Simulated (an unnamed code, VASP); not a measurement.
Given: the input of a run of the unnamed code on SiNi.

The input input.yaml:

```yaml
crystal:
  lattice:
    - [2.9814957675, 0.0, 0.0]
    - [0.0, 3.3234926684, 0.0]
    - [0.0, 0.0, 4.7389991708]
  atoms:
    - { symbol: Ni, position: [0.5, 0.5, 0.34249559], spin: 1.0 }
    - { symbol: Ni, position: [0.0, 0.0, 0.65750441], spin: 1.0 }
    - { symbol: Si, position: [0.5, 0.5, 0.84314316] }
    - { symbol: Si, position: [0.0, 0.0, 0.15685684] }
kpoints:
  mp_grid: { grid: [9, 8, 6] }
scf:
  occupations: { method: fermi_dirac, width: 0.05 }
hamiltonian:
  xc: pbesol
  pseudopotentials: { kind: all_electron, lapw: { basis_error: 0.001 } }
magnetization:
  spin_polarized: true
output:
  forces: true
  stress: true
  eigenvalues: true
```

Potentials or basis: all-electron LAPW, scalar-relativistic.

The run is started by

```bash
$ dft run input.yaml --threads 4 --pin off --max-ram 12288MiB --backend cpu --events-out ev --progress --plain --runs-dir out
```

Task: Translate it to VASP 6.6.1. Potentials there: VASP PAW PBE potentials, release 64 (Ni, Si).

Result: As run (the cutoff follows the program's own potentials):

File INCAR:

```
  PREC = Accurate
  ENCUT = 520
  EDIFF = 1E-7
  ISMEAR = -1
  SIGMA = 0.05
  LREAL = False
  LASPH = True
  NELM = 150
  ALGO = Normal
  ISIF = 2
  LWAVE = False
  LCHARG = True
  ISPIN = 2
  MAGMOM = 1 1 0 0
  LORBIT = 11
  LMAXMIX = 4
  GGA = PS
  LELF = True
  LVHAR = True
  NBANDS = 26
```

The input KPOINTS:

```
Automatic mesh
0
Gamma
  9 8 6
```

Contents of POSCAR:

```
SiNi
1.0
    2.9814957675      0.0000000000      0.0000000000
    0.0000000000      3.3234926684      0.0000000000
    0.0000000000      0.0000000000      4.7389991708
Ni Si
2 2
Direct
    0.5000000000      0.5000000000      0.3424955900
    0.0000000000      0.0000000000      0.6575044100
    0.5000000000      0.5000000000      0.8431431600
    0.0000000000      0.0000000000      0.1568568400
```

Potentials or basis: VASP PAW PBE potentials, release 64 (Ni, Si).

Run with:

```bash
$ cat potpaw_PBE.64/Ni/POTCAR potpaw_PBE.64/Si/POTCAR > POTCAR
$ mpirun -np 1 vasp_std > vasp.out
```

Both were run:

|  | VASP | unnamed code | unnamed code less VASP |
| --- | --- | --- | --- |
| gap on the k mesh at the Fermi level (eV) | none | none | - |
| pressure (GPa) | -6.8 | -7.1 | -0.29 |
| traceless stress, the component that is largest in VASP (GPa) | -1.82 | -2.04 | -0.223 |
| rms of the force components (eV/Å) | 0.068 | 0.070 | +0.0017 |
| net moment per atom (μB) | 0.00 | 0.00 | 0.000 |

VASP's potentials were made for PBE, not for PBEsol. Atom by atom the forces differ by 0.003 eV/Å (rms over components). A gap of «none» marks a metal or a gap that the smearing closes. The unnamed code ran all-electron here, and VASP with PAW potentials.

Cost of the runs:

- unnamed code: 31 s of wall time on 4 threads of an Intel Xeon Platinum 8375C (Ice Lake), started by `dft run input.yaml --threads 4 --pin off --max-ram 12288MiB --backend cpu --events-out ev --progress --plain --runs-dir out`.

Each run was timed once on a shared host, so it is rough. A run may also have computed things that aren't shown. The unnamed code was a development build.
